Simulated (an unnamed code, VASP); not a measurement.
One calculation of Si, two programs

```
CELL_PARAMETERS angstrom
3.58500 0.00000 0.00000
-1.79250 3.10470 0.00000
0.00000 0.00000 28.00000
ATOMIC_POSITIONS crystal
Si 0.33333 0.66667 0.51530
Si 0.66667 0.33333 0.48470
```

Alike in both runs: task single point; functional LDA; k mesh 15 × 15 × 1; occupations gaussian, width 0.1 eV; no spin polarisation.

|  | VASP | unnamed code |
| --- | --- | --- |
| version | VASP 6.6.1 | unnamed code |
| potentials or method | VASP PAW LDA potentials, release 64 (Si), cutoff 520 eV | scalar-relativistic, plane waves, PAW |
| valence electrons in the cell | 8 | 8 |

|  | VASP | unnamed code | unnamed code less VASP |
| --- | --- | --- | --- |
| gap on the k mesh at the Fermi level (eV) | none | none | - |
| rms of the force components (eV/Å) | 0.437 | 0.442 | +0.0049 |

LDA's correlation is that of Perdew and Zunger in VASP and of Perdew and Wang (1992) in the unnamed code. Atom by atom the forces differ by 0.005 eV/Å (rms over components). A gap of «none» marks a metal or a gap that the smearing closes.

How long it took:

- unnamed code: 5 s of wall time on 1 thread of an Arm Neoverse V1, started by `dft run input.yaml --threads 1 --pin off --max-ram 3072MiB --backend cpu --events-out ev --progress --plain --runs-dir out`.

Each time is that of a single run on a host shared with other jobs, which can slow it. A time includes anything else that the run computed. The unnamed code was a development build. These times show the scale of the cost.
